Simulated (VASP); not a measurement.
Set up this calculation in VASP 6.6.1, as the native input.

| Property | Result |
| --- | --- |
| Task | single point |
| Functional | PBE |
| Potentials or basis | VASP PAW PBE potentials, release 64 (Cd) |
| Cutoff | 520 eV |
| k mesh | 18 × 18 × 18 |
| Occupations | gaussian, width 0.15 eV |
| Spin | no spin polarisation |
| Dipole correction | no |
| Further INCAR settings | ALGO = Fast; EDIFF = 1e-06; NBANDS = 12 |

The structure of Cd lies in POSCAR:

```
Cd
1.0
    0.0000000000      2.1599282936      2.5206363187
    2.1599282936      0.0000000000      2.5206363187
    2.1599282936      2.1599282936      0.0000000000
Cd
1
Direct
    0.0000000000      0.0000000000      0.0000000000
```

The input as run:

INCAR

```
PREC = Accurate ; ENCUT = 520
EDIFF = 1E-6 ; ISMEAR = 0
SIGMA = 0.15 ; LREAL = F
LASPH = T ; NELM = 100
ALGO = Fast ; ISIF = 2
LWAVE = F ; LCHARG = F
GGA = PE ; NBANDS = 12
```

KPOINTS

```
regular mesh
0
Gamma
  18 18 18
```

Potentials or basis: VASP PAW PBE potentials, release 64 (Cd).

Run with:

```console
$ cat potpaw_PBE.64/Cd/POTCAR > POTCAR
$ mpirun -np 1 vasp_std > vasp.out
```

Results of the run:

| Item | Value |
| --- | --- |
| Pressure | 0.1 GPa |
| Band gap on the k mesh | zero (bands 6 and 7 overlap by 3.11 eV) |

Run time: 48 s on 1 thread of Intel(R) Xeon(R) 6975P-C (Granite Rapids), with other jobs on the host, peak memory 0.25 GiB.
